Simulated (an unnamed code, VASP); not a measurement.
## Two plane-wave programs on Pb

POSCAR

```
Pb
1.0
    0.0000000000      3.5222502517      3.5222502517
    3.5222502517      0.0000000000      3.5222502517
    3.5222502517      3.5222502517      0.0000000000
Pb
2
Direct
    0.1250000000      0.1250000000      0.1250000000
    0.8750000000      0.8750000000      0.8750000000
```

File INCAR.step1:

```
SYSTEM = Pb
  PREC = Accurate
  ENCUT = 520
  ISMEAR = -1
  SIGMA = 0.1
  LREAL = .False.
  LASPH = .True.
  NELM = 80
  NBANDS = 21
  GGA = PE
  ALGO = Normal
  EDIFF = 1E-4
  LWAVE = .True.
  LCHARG = .False.
```

File INCAR.step2:

```
SYSTEM = Pb
  PREC = Accurate
  ENCUT = 520
  EDIFF = 1E-6
  ISMEAR = -1
  SIGMA = 0.1
  LREAL = .False.
  LASPH = .True.
  NELM = 80
  ALGO = Normal
  ISIF = 2
  LWAVE = .False.
  LCHARG = .True.
  METAGGA = R2SCAN
  LMIXTAU = .True.
  LELF = .True.
  LVHAR = .True.
  NBANDS = 21
  ISTART = 1
```

File KPOINTS:

```
Automatic mesh
0
Gamma
  9 9 9
  0 0 0
```

Input for the unnamed code:

```yaml
crystal:
  lattice:
    - [0.0, 3.5222502517, 3.5222502517]
    - [3.5222502517, 0.0, 3.5222502517]
    - [3.5222502517, 3.5222502517, 0.0]
  atoms:
    - { symbol: Pb, position: [0.125, 0.125, 0.125] }
    - { symbol: Pb, position: [0.875, 0.875, 0.875] }
hamiltonian:
  xc: r2scan
  pseudopotentials:
    kind: paw
    paw:
      Pb: "pseudopotentials/Pb.paw"
basis:
  ecutwfc: 500
  fft_grid_basis: typed
kpoints:
  mp_grid: { grid: [9, 9, 9], shift: [0, 0, 0] }
magnetization:
  spin_polarized: false
scf:
  occupations: { method: fermi_dirac, width: 0.1 }
  lower_state_search: "off"
output:
  stress: true
```

Alike in both runs: task single point; functional r2SCAN; k mesh 9 × 9 × 9; occupations fermi-dirac, width 0.1 eV; no spin polarisation.

|  | VASP | unnamed code |
| --- | --- | --- |
| version | VASP 6.6.1 | unnamed code |
| potentials or method | VASP PAW PBE potentials, release 64 (Pb_d) | plane waves (500 eV) with PAW, scalar-relativistic |
| plane-wave cutoff (eV) | 520 | 500 |
| valence electrons in the cell | 28 | 28 |

|  | VASP | unnamed code | unnamed code less VASP |
| --- | --- | --- | --- |
| pressure (GPa) | -1.1 | -1.1 | +0.02 |

VASP's potentials were made for PBE, not for r2SCAN.

Neither program's run includes spin-orbit coupling.

Cost of the runs:

|  | unnamed code | VASP |
| --- | --- | --- |
| wall time | 9.3 s | not given |
| run on | 1 thread | 1 core |
| processor | Intel Xeon Platinum 8259CL (Skylake/Cascade Lake) | AMD EPYC 9R45 (Zen 5) |
| launch command | `dft run input.yaml --threads 1 --pin off --max-ram 3584MiB --backend cpu --events-out ev --progress --plain --runs-dir out` | `mpirun -np 1 vasp_std > vasp.out` |

Each run was timed once on a host shared with other jobs, which can slow it. A time includes anything else that the run computed. The unnamed code was a development build.
